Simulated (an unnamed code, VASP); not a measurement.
## One calculation of P, two programs

Contents of INCAR:

```
PREC = Accurate
ENCUT = 400
EDIFF = 1E-6
ISMEAR = 0
SIGMA = 0.04
LREAL = False
LASPH = True
NELM = 120
ALGO = Normal
ISIF = 2
LWAVE = False
LCHARG = False
LDIPOL = True
IDIPOL = 3
DIPOL = 0.5 0.5 0.649
GGA = PS
IVDW = 13
NBANDS = 18
GGA_COMPAT = False
NELMDL = -8
```

File KPOINTS:

```
regular mesh
0
Gamma
  12 9 1
```

The input POSCAR:

```
P
1.0
    3.1924730731      0.0000000000      0.0000000000
    0.0000000000      4.4501139807      0.0000000000
    0.0000000000      0.0000000000     23.6130587164
P
4
Direct
    0.5000000000      0.5789018819      0.6028530747
    0.0000000000      0.9210981181      0.6028530747
    0.0000000000      0.0825440955      0.6942489763
    0.5000000000      0.4174559045      0.6942489763
```

Input for the unnamed code:

```yaml
crystal:
  lattice:
    - [3.1924730731, 0.0, 0.0]
    - [0.0, 4.4501139807, 0.0]
    - [0.0, 0.0, 23.6130587164]
  atoms:
    - { symbol: P, position: [0.5, 0.5789018819, 0.6028530747] }
    - { symbol: P, position: [0.0, 0.9210981181, 0.6028530747] }
    - { symbol: P, position: [0.0, 0.0825440955, 0.6942489763] }
    - { symbol: P, position: [0.5, 0.4174559045, 0.6942489763] }
basis:
  ecutwfc: 420
kpoints:
  mp_grid: { grid: [12, 9, 1] }
hamiltonian:
  xc: pbesol
  dispersion: d4
  pseudopotentials: { kind: paw, paw: { folder: soft_1 } }
scf:
  occupations: { method: gaussian, width: 0.04 }
  n_extra_bands: 7
  max_iter: 160
output:
  forces: true
  eigenvalues: true
  write_density: true
  write_potential: true
  elf: true
  volumetric_format: npy
efield:
  axis: 3
  dipole_correction: true
```

Alike in both runs: task single point; functional PBEsol; dispersion D4; k mesh 12 × 9 × 1; occupations gaussian, width 0.04 eV; no spin polarisation.

|  | VASP | unnamed code |
| --- | --- | --- |
| version | VASP 6.6.1 | unnamed code |
| potentials or method | VASP PAW PBE potentials, release 64 (P) | scalar-relativistic, plane waves, PAW |
| plane-wave cutoff (eV) | 400 | 420 |
| valence electrons in the cell | 20 | 20 |

```csv
,VASP,unnamed code,unnamed code less VASP
gap on the k mesh at the Fermi level (eV),0.41,0.39,-0.018
least direct gap on the mesh (eV),0.42,0.40,-0.016
rms of the force components (eV/Å),0.220,0.210,-0.0101
```

VASP's potentials were made for PBE, not for PBEsol, and the unnamed code warns of the same on its side. Atom by atom the forces differ by 0.015 eV/Å (rms over components).

How long it took:

- unnamed code: 2.9 s of wall time on 4 threads of an Intel Xeon 6975P-C (Granite Rapids), started by `dft run input.yaml --threads 4 --pin off --max-ram 12288MiB --backend cpu --events-out ev --progress --plain --runs-dir out`.

Each time is that of a single run on a host shared with other jobs, which can slow it. A time includes anything else that the run computed. The unnamed code was a development build.
